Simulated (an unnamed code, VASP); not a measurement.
## One calculation of Sn, two programs

```xyz
1
Lattice="-1.8662 1.8662 1.8662 1.8662 -1.8662 1.8662 1.8662 1.8662 -1.8662" Properties=species:S:1:pos:R:3 pbc="T T T"
Sn    0.0000    0.0000    0.0000
```

Change from the starting cell: strain -0.015 along x and y, -0.015 along z, atoms carried along.

Alike in both runs: task single point; functional r2SCAN; k mesh 18 × 18 × 18; occupations gaussian, width 0.15 eV; no spin polarisation.

```csv
,VASP,unnamed code
version,VASP 6.6.1,unnamed code
potentials or method,"VASP PAW PBE potentials, release 64 (Sn_d)","scalar-relativistic, plane waves, PAW"
plane-wave cutoff (eV),520,500
valence electrons in the cell,14,14
```

The unnamed code gave:

| Property | Result |
| --- | --- |
| gap on the k mesh at the Fermi level (eV) | none |
| pressure (GPa) | 2.1 |

Q: Which values does VASP return?

A: gap on the k mesh at the Fermi level (eV): none; pressure (GPa): 2.2.

VASP's potentials were made for PBE, not for r2SCAN. A gap of «none» marks a metal or a gap that the smearing closes.

Cost of the runs:

- unnamed code: 9.6 s of wall time on 1 thread of an AMD EPYC (Zen 3), started by `dft run input.yaml --threads 1 --pin off --max-ram 2560MiB --backend cpu --events-out ev --progress --plain --runs-dir out`.

Each run was timed once on a host shared with other jobs, which can slow it. A run may also have computed things that aren't shown. The unnamed code was a development build.
